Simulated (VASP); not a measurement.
The system is MgO.

```xyz
4
Lattice="3.2882 0.0000 0.0000 -1.6441 2.8477 0.0000 0.0000 0.0000 5.0344" Properties=species:S:1:pos:R:3 pbc="T T T"
Mg    0.0000    1.8985   -0.0495
Mg    1.6441    0.9492    2.4677
O     0.0000    1.8985    1.9374
O     1.6441    0.9492    4.4546
```

Program: VASP 6.6.1. Alike in all runs: task single point; potentials or basis VASP PAW PBE potentials, release 64 (Mg, O); no spin polarisation; cell as given; k mesh 6 × 6 × 2; smearing gaussian 0.01 eV.

**Question.** Order these runs on this cell by their band gap on the k mesh, lowest first.
A. level PBE; cutoff (eV) 600
B. level r2SCAN; cutoff (eV) 660
C. level HSE06; cutoff (eV) 520; grid for exact exchange (PRECFOCK) Normal; share of exact exchange 0.25; screening parameter 0.2079 1/Å

**Answer.** A (3.54 eV), B (4.21 eV), C (5.14 eV).

Caveats: all runs use coarse meshes.

Wall times with 4 atoms in the input: PBE single point, 23 s; r2SCAN single point, 1.9 min; HSE06 single point, 23 min. They ran on one MPI rank of Intel Xeon 8259CL. Each time covers all that its run computed. The hosts were shared, so the times are rough.
